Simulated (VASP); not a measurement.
# CoSi (NiAs type) (P6_3/mmc) in VASP: further runs

Runs on CoSi (NiAs type). Level: PBE. Tasks: relaxation of shape and atoms at fixed volume.

Program: VASP 6.6.1. These are calculated values, not measurements. Logs are shortened: lines on timing, memory, paths and dates and some standing lists are left out, and cuts for length are marked.

**1. The cell of the first run**

Symmetry: P6_3/mmc, No. 194, hexagonal system. The conventional cell has a = 2.913 Å, b = 2.913 Å, c = 4.329 Å, α = 90.00°, β = 90.00°, γ = 120.00°. Within 2.7 Å of Co (site symmetry -3m) lie 6 Si at 2.00 Å and 2 Co at 2.16 Å. Si (site symmetry -6m2) has 6 Co at 2.00 Å and 6 Si at 2.74 Å within 2.8 Å.

**2. Relaxation of shape and atoms at fixed volume, PBE**

File INCAR:

```
ALGO = Normal ; EDIFF = 1E-7
EDIFFG = -0.005 ; ENCUT = 600
GGA = PE ; IBRION = 2
ISIF = 4 ; ISMEAR = -1
LASPH = True ; LCHARG = False
LREAL = False ; LWAVE = False
NELM = 80 ; NSW = 50
PREC = Accurate ; SIGMA = 0.08
```

File KPOINTS:

```
k-points
0
Gamma
  12 12 7
```

File POSCAR:

```
CoSi
1.0
    2.9132036076      0.0000000000      0.0000000000
   -1.4566018038      2.5229083306      0.0000000000
    0.0000000000      0.0000000000      4.3291024493
Co Si
2 2
Direct
    0.0000000000      0.0000000000      0.0000000000
    0.0000000000      0.0000000000      0.5000000000
    0.3333333333      0.6666666667      0.2500000000
    0.6666666667      0.3333333333      0.7500000000
```

Potentials or basis: VASP PAW PBE potentials, release 64 (Co, Si).

Started as:

```
cat potpaw_PBE.64/Co/POTCAR potpaw_PBE.64/Si/POTCAR > POTCAR
mpirun -np 1 vasp_std > vasp.out
```

OUTCAR:

```text
EDIFF = 1E-7
   EDIFFG = -0.005
   ENCUT = 600
   GGA = PE
   IBRION = 2
   ISIF = 4
   ISMEAR = -1
   LASPH = True
   LREAL = False
   NELM = 80
   NSW = 50
   PREC = Accurate

 ion  position               nearest neighbor table
   1  0.000  0.000  0.000-   3 2.00   4 2.00   4 2.00   3 2.00   4 2.00   3 2.00   2 2.16   2 2.16

   2  0.000  0.000  0.500-   3 2.00   4 2.00   4 2.00   3 2.00   4 2.00   3 2.00   1 2.16   1 2.16

   3  0.333  0.667  0.250-   1 2.00   2 2.00   1 2.00   2 2.00   1 2.00   2 2.00   4 2.74   4 2.74
                             4 2.74   4 2.74   4 2.74   4 2.74
   4  0.667  0.333  0.750-   1 2.00   2 2.00   1 2.00   2 2.00   1 2.00   2 2.00   3 2.74   3 2.74
                             3 2.74   3 2.74   3 2.74   3 2.74

  LATTYP: Found a hexagonal cell.
 ALAT       =     2.9132036076
 C/A-ratio  =     1.4860281094

  Lattice vectors:

 A1 = (   2.9132036076,   0.0000000000,   0.0000000000)
 A2 = (  -1.4566018038,   2.5229083306,   0.0000000000)
 A3 = (   0.0000000000,   0.0000000000,   4.3291024493)

Analysis of symmetry for initial positions (statically):
=====================================================================
 Subroutine PRICEL returns:
 Original cell was already a primitive cell.

 Routine SETGRP: Setting up the symmetry group for a
 hexagonal supercell.

 Subroutine GETGRP returns: Found 24 space group operations
 (whereof 12 operations were pure point group operations)
 out of a pool of 24 trial point group operations.

The static configuration has the point symmetry D_3d.
 The point group associated with its full space group is D_6h.

Analysis of symmetry for dynamics (positions and initial velocities):
=====================================================================
 Subroutine PRICEL returns:
 Original cell was already a primitive cell.

 Routine SETGRP: Setting up the symmetry group for a
 hexagonal supercell.

 Subroutine GETGRP returns: Found 24 space group operations
 (whereof 12 operations were pure point group operations)
 out of a pool of 24 trial point group operations.

The dynamic configuration has the point symmetry D_3d.
 The point group associated with its full space group is D_6h.

 Subroutine INISYM returns: Found 24 space group operations
 (whereof 12 operations are pure point group operations),
 and found     1 'primitive' translations

[... 107 lines left out ...]
   TEBEG  =    0.0;   TEEND  =   0.0 temperature during run
   PSTRESS=    0.0 pullay stress
   NELECT =      26.0000    total number of electrons
   NUPDOWN=      -1.0000    fix difference up-down
   EMIN   =  10.00;   EMAX   =-10.00  energy-range for DOS
   EFERMI =   0.00;   METHOD = LEGACY
   ISMEAR =    -1;   SIGMA  =   0.08  broadening in eV -4-tet -1-fermi 0-gaus
   EFERMI_NEDOS =   21; number of points for ismear=-14 and -15
   IALGO  =     38    algorithm
   IMIX   =      4    mixing-type and parameters
     AMIX     =   0.40;   BMIX     =  1.00
     AMIX_MAG =   1.60;   BMIX_MAG =  1.00
  volume/ion in A,a.u.               =       7.95        53.68
  Fermi-wavevector in a.u.,A,eV,Ry     =   1.530532  2.892287 31.872052  2.342530
  Thomas-Fermi vector in A             =   2.638002
   LORBIT       =      0    0 simple, 1 ext, 2 COOP (PROOUT), +10 PAW based schemes
   GGA     = PE    functional components
   LHFCALC =     F    Hartree Fock is set to
   AEXX    =    0.0000 exact exchange contribution
   IVDW    =     0    specifies the selected vdW correction
   LEPSILON=     F    determine dielectric tensor
   LRPA    =     F    only Hartree local field effects (RPA)
 conjugate gradient relaxation of ions
 non-spin polarized calculation
  energy-cutoff  :      600.00
  volume of cell :       31.82
 maximum number of plane-waves:      1079
 NGX is ok and might be reduce to    24
   NGX = 11   NGY = 11   NGZ = 17

--------------------------------------- Ionic step        1  -------------------------------------------

 number of electron      26.0000000 magnetization

 Free energy of the ion-electron system (eV)
  ---------------------------------------------------
  ext. energy  EPLUGINS =         0.00000000
  ---------------------------------------------------
  free energy    TOTEN  =       -18.40227866 eV

  energy without entropy =      -18.37876123  energy(sigma->0) =      -18.39051995

------------------------ aborting loop because EDIFF is reached ----------------------------------------

  FORCE on cell =-STRESS in cart. coord.  units (eV):
  Direction    XX          YY          ZZ          XY          YZ          ZX
  --------------------------------------------------------------------------------------
  -------------------------------------------------------------------------------------
  Total       39.7474474     39.7474474     47.6001986     -0.0000000     -0.0000000     -0.0000000
  in kB     2001.4726134   2001.4726134   2396.8959062     -0.0000000     -0.0000000     -0.0000000
  external PRESSURE =    2133.2803777 kB  Pullay stress =       0.0000000 kB
[... 139 lines left out ...]
--------------------------------------- Ionic step        5  -------------------------------------------

 number of electron      25.9999995 magnetization

 Free energy of the ion-electron system (eV)
  ---------------------------------------------------
  ext. energy  EPLUGINS =         0.00000000
  ---------------------------------------------------
  free energy    TOTEN  =       -18.68134101 eV

  energy without entropy =      -18.65000899  energy(sigma->0) =      -18.66567500

 E-fermi :  17.8579     XC(G=0): -14.4460

 val. band max:       17.8297504261   @ k =   0.3333   0.0000   0.0000
 cond. band min:      17.8759169619   @ k =   0.2500   0.2500   0.2857
 fundamental gap:      0.0461665358
 Fermi energy:        17.8578872206

 k-point     1 :       0.0000    0.0000    0.0000
  band No.  band energies     occupation
      1       1.5234      2.00000
      2       7.5207      2.00000
      3       7.8630      2.00000
      4      11.6792      2.00000
      5      12.5233      2.00000
      6      12.5233      2.00000
[... 457 lines left out ...]
      4      10.6770      2.00000
      5      11.8170      2.00000
      6      12.4297      2.00000
[... 9 lines left out ...]
     16      22.5221      0.00000
     17      24.2369      0.00000

 [... further k-points ...]

------------------------ aborting loop because EDIFF is reached ----------------------------------------

  FORCE on cell =-STRESS in cart. coord.  units (eV):
  Direction    XX          YY          ZZ          XY          YZ          ZX
  --------------------------------------------------------------------------------------
  -------------------------------------------------------------------------------------
  Total       40.4247744     40.4247744     40.4250044      0.0000000      0.0000000      0.0000000
  in kB     2035.5792439   2035.5792440   2035.5908267      0.0000000      0.0000000      0.0000000
  external PRESSURE =    2035.5831049 kB  Pullay stress =       0.0000000 kB
[... 19 lines left out ...]
  FREE ENERGIE OF THE ION-ELECTRON SYSTEM (eV)
  ---------------------------------------------------
  free  energy   TOTEN  =       -18.6813410144 eV

  energy  without entropy=      -18.6500089906  energy(sigma->0) =      -18.66567500

 reached required accuracy - stopping structural energy minimisation
```

OSZICAR:

```text
N       E                     dE             d eps       ncg     rms          rms(c)
DAV:   1     0.172259730155E+03    0.17226E+03   -0.13203E+04  2616   0.210E+03
DAV:   2    -0.114117114526E+02   -0.18367E+03   -0.17925E+03  2584   0.362E+02
DAV:   3    -0.202774768381E+02   -0.88658E+01   -0.87627E+01  3041   0.102E+02
[... 45 lines left out ...]
DAV:   2    -0.186814530071E+02    0.26825E-03   -0.59666E-04  3586   0.343E-01    0.690E-02
DAV:   3    -0.186813749289E+02    0.78078E-04   -0.40050E-04  3159   0.347E-01    0.615E-02
DAV:   4    -0.186813408746E+02    0.34054E-04   -0.12412E-04  3449   0.187E-01    0.183E-02
DAV:   5    -0.186813410088E+02   -0.13423E-06   -0.56757E-06  3042   0.282E-02    0.700E-03
DAV:   6    -0.186813410144E+02   -0.55638E-08   -0.18565E-07  2227   0.505E-03
   5 F= -.18681341E+02 E0= -.18665675E+02  d E =-.279062E+00
```

CONTCAR:

```text
CoSi
   1.00000000000000
     2.7874140155556728   -0.0000000000000000   -0.0000000000000000
    -1.3937070077778364    2.4139713483870553    0.0000000000000000
     0.0000000000000000   -0.0000000000000000    4.7286436077098255
  Co              Si
     2     2
Direct
     0.0000000000000000    0.0000000000000000    0.0000000000000000
     0.0000000000000000    0.0000000000000000    0.5000000000000000
     0.3333333332999970    0.6666666667000030    0.2500000000000000
     0.6666666667000030    0.3333333332999970    0.7500000000000000

  0.00000000E+00  0.00000000E+00  0.00000000E+00
  0.00000000E+00  0.00000000E+00  0.00000000E+00
  0.00000000E+00  0.00000000E+00  0.00000000E+00
  0.00000000E+00  0.00000000E+00  0.00000000E+00
```

It took 63 s on 1 thread of Intel Xeon 6975P-C (Granite Rapids), shared host; peak memory 0.18 GiB.

What came out:

| Property | Result |
| --- | --- |
| Free energy | -18.6813 eV |
| Energy gained by relaxing | 69.8 meV/atom |
| Ionic steps | 5 |
| Pressure after relaxing | 203.6 GPa |
| Band gap on the k mesh | zero (bands 13 and 14 overlap by 3.24 eV) |

Step by step:
```tsv
step	energy change (eV)	largest force (eV/Å)	pressure (GPa)	volume (Å³)
1	0.0000	0.0000	213.33	31.82
2	-0.2650	0.0000	206.01	31.82
3	-0.2789	0.0000	203.88	31.82
4	-0.2790	0.0000	203.70	31.82
5	-0.2791	0.0000	203.56	31.82
```

Final structure:
```xyz
4
Lattice="2.7874 0.0000 0.0000 -1.3937 2.4140 0.0000 0.0000 0.0000 4.7286" Properties=species:S:1:pos:R:3 pbc="T T T"
Co    0.0000    0.0000    0.0000
Co    0.0000    0.0000    2.3643
Si    0.0000    1.6093    1.1822
Si    1.3937    0.8047    3.5465
```

Levels at points of the mesh, in eV from the Fermi level:
```tsv
k point	band 10	band 11	band 12	band 13	band 14	band 15
(0.00, 0.00, 0.00)	-4.04	-2.01	-2.01	0.56	6.54	6.54
(0.50, 0.00, 0.00)	-2.68	-2.05	-1.64	-1.10	-1.03	0.67
```

Caveat: the run has no spin polarisation. Spin polarisation is off, so any magnetic state and its effect on volume and gap are missing.

**3. Relaxation of shape and atoms at fixed volume, PBE**

This run uses another cell than the first one, of 8.95 Å³/atom.

File INCAR:

```
ALGO     = Normal         # electronic algorithm
EDIFF    = 1E-7           # SCF threshold, eV
EDIFFG   = -0.005         # ionic threshold
ENCUT    = 600            # plane-wave cutoff, eV
GGA      = PE             # functional
IBRION   = 2              # ionic algorithm
ISIF     = 4              # what is computed and relaxed
ISMEAR   = -1             # smearing method
LASPH    = True           # aspherical terms in the spheres
LCHARG   = False          # write CHGCAR
LREAL    = False          # projectors in reciprocal space
LWAVE    = False          # write WAVECAR
NELM     = 80             # most SCF steps
NSW      = 50             # ionic steps
PREC     = Accurate       # precision mode
SIGMA    = 0.08           # smearing width, eV
```

KPOINTS is that of step 2.

File POSCAR:

```
CoSi
1.0
    3.0298538487      0.0000000000      0.0000000000
   -1.5149269244      2.6239304027      0.0000000000
    0.0000000000      0.0000000000      4.5024479866
Co Si
2 2
Direct
    0.0000000000      0.0000000000      0.0000000000
    0.0000000000      0.0000000000      0.5000000000
    0.3333333333      0.6666666667      0.2500000000
    0.6666666667      0.3333333333      0.7500000000
```

Potentials or basis: VASP PAW PBE potentials, release 64 (Co, Si).

Started as:

```
cat potpaw_PBE.64/Co/POTCAR potpaw_PBE.64/Si/POTCAR > POTCAR
mpirun -np 1 vasp_std > vasp.out
```

OUTCAR:

```text
EDIFF = 1E-7
   EDIFFG = -0.005
   ENCUT = 600
   GGA = PE
   IBRION = 2
   ISIF = 4
   ISMEAR = -1
   LASPH = True
   LREAL = False
   NELM = 80
   NSW = 50
   PREC = Accurate

 ion  position               nearest neighbor table
   1  0.000  0.000  0.000-   3 2.08   4 2.08   4 2.08   3 2.08   4 2.08   3 2.08   2 2.25   2 2.25

   2  0.000  0.000  0.500-   3 2.08   4 2.08   4 2.08   3 2.08   4 2.08   3 2.08   1 2.25   1 2.25

   3  0.333  0.667  0.250-   1 2.08   2 2.08   1 2.08   2 2.08   1 2.08   2 2.08   4 2.85   4 2.85
                             4 2.85   4 2.85   4 2.85   4 2.85
   4  0.667  0.333  0.750-   1 2.08   2 2.08   1 2.08   2 2.08   1 2.08   2 2.08   3 2.85   3 2.85
                             3 2.85   3 2.85   3 2.85   3 2.85

  LATTYP: Found a hexagonal cell.
 ALAT       =     3.0298538487
 C/A-ratio  =     1.4860281094

  Lattice vectors:

 A1 = (   3.0298538487,   0.0000000000,   0.0000000000)
 A2 = (  -1.5149269244,   2.6239304027,   0.0000000000)
 A3 = (   0.0000000000,   0.0000000000,   4.5024479866)

Analysis of symmetry for initial positions (statically):
=====================================================================
 Subroutine PRICEL returns:
 Original cell was already a primitive cell.

 Routine SETGRP: Setting up the symmetry group for a
 hexagonal supercell.

 Subroutine GETGRP returns: Found 24 space group operations
 (whereof 12 operations were pure point group operations)
 out of a pool of 24 trial point group operations.

The static configuration has the point symmetry D_3d.
 The point group associated with its full space group is D_6h.

Analysis of symmetry for dynamics (positions and initial velocities):
=====================================================================
 Subroutine PRICEL returns:
 Original cell was already a primitive cell.

[... 138 lines left out ...]
   LHFCALC =     F    Hartree Fock is set to
   AEXX    =    0.0000 exact exchange contribution
   IVDW    =     0    specifies the selected vdW correction
   LEPSILON=     F    determine dielectric tensor
   LRPA    =     F    only Hartree local field effects (RPA)
 conjugate gradient relaxation of ions
 non-spin polarized calculation
  energy-cutoff  :      600.00
  volume of cell :       35.80
 maximum number of plane-waves:      1221
   NGX = 13   NGY = 13   NGZ = 17

--------------------------------------- Ionic step        1  -------------------------------------------

 number of electron      26.0000005 magnetization

 Free energy of the ion-electron system (eV)
  ---------------------------------------------------
  ext. energy  EPLUGINS =         0.00000000
  ---------------------------------------------------
  free energy    TOTEN  =       -22.47236661 eV

  energy without entropy =      -22.44387941  energy(sigma->0) =      -22.45812301

------------------------ aborting loop because EDIFF is reached ----------------------------------------

  FORCE on cell =-STRESS in cart. coord.  units (eV):
  Direction    XX          YY          ZZ          XY          YZ          ZX
  --------------------------------------------------------------------------------------
  -------------------------------------------------------------------------------------
  Total       25.6476188     25.6476188     30.5271350     -0.0000000      0.0000000      0.0000000
  in kB     1147.9816249   1147.9816248   1366.3876676     -0.0000000      0.0000000      0.0000000
  external PRESSURE =    1220.7836391 kB  Pullay stress =       0.0000000 kB
[... 63 lines left out ...]
--------------------------------------- Ionic step        3  -------------------------------------------

 number of electron      25.9999996 magnetization

 Free energy of the ion-electron system (eV)
  ---------------------------------------------------
  ext. energy  EPLUGINS =         0.00000000
  ---------------------------------------------------
  free energy    TOTEN  =       -22.59077518 eV

  energy without entropy =      -22.55899965  energy(sigma->0) =      -22.57488742

 E-fermi :  15.2988     XC(G=0): -13.7898

 val. band max:       15.2319015103   @ k =   0.3333   0.1667   0.0000
 cond. band min:      15.3288819503   @ k =   0.3333   0.0833   0.0000
 fundamental gap:      0.0969804400
 Fermi energy:        15.2988259455

 k-point     1 :       0.0000    0.0000    0.0000
  band No.  band energies     occupation
      1       0.3300      2.00000
      2       6.3130      2.00000
      3       6.5796      2.00000
      4      10.2604      2.00000
      5      10.5509      2.00000
      6      10.5509      2.00000
[... 457 lines left out ...]
      4       9.1802      2.00000
      5      10.3020      2.00000
      6      10.5541      2.00000
[... 9 lines left out ...]
     16      19.6235      0.00000
     17      21.4237      0.00000

 [... further k-points ...]

------------------------ aborting loop because EDIFF is reached ----------------------------------------

  FORCE on cell =-STRESS in cart. coord.  units (eV):
  Direction    XX          YY          ZZ          XY          YZ          ZX
  --------------------------------------------------------------------------------------
  -------------------------------------------------------------------------------------
  Total       26.3208561     26.3208561     26.3229368     -0.0000000      0.0000000      0.0000000
  in kB     1178.1155743   1178.1155743   1178.2087065     -0.0000000      0.0000000      0.0000000
  external PRESSURE =    1178.1466184 kB  Pullay stress =       0.0000000 kB
[... 19 lines left out ...]
  FREE ENERGIE OF THE ION-ELECTRON SYSTEM (eV)
  ---------------------------------------------------
  free  energy   TOTEN  =       -22.5907751839 eV

  energy  without entropy=      -22.5589996488  energy(sigma->0) =      -22.57488742

 reached required accuracy - stopping structural energy minimisation
```

Run time: 45 s. Hardware: 1 thread of Intel Xeon 6975P-C (Granite Rapids), shared host; peak memory 0.19 GiB.

What came out:

* Free energy: -22.5908 eV
* Energy gained by relaxing: 29.6 meV/atom
* Ionic steps: 3
* Pressure after relaxing: 117.8 GPa
* Band gap on the k mesh: zero (bands 13 and 14 overlap by 3.44 eV)

The path:
```
step  energy change (eV)  largest force (eV/Å)  pressure (GPa)  volume (Å³)
   1              0.0000                0.0000          122.08        35.80
   2             -0.1119                0.0000          118.75        35.80
   3             -0.1184                0.0000          117.81        35.80
```

Final structure:
```
CELL_PARAMETERS angstrom
2.95236 0.00000 0.00000
-1.47618 2.55682 0.00000
0.00000 0.00000 4.74191
ATOMIC_POSITIONS crystal
Co 0.00000 0.00000 0.00000
Co 0.00000 0.00000 0.50000
Si 0.33333 0.66667 0.25000
Si 0.66667 0.33333 0.75000
```

Caveat: the run has no spin polarisation.

The gap in the log of VASP goes by the Fermi energy; the results here count the filled bands.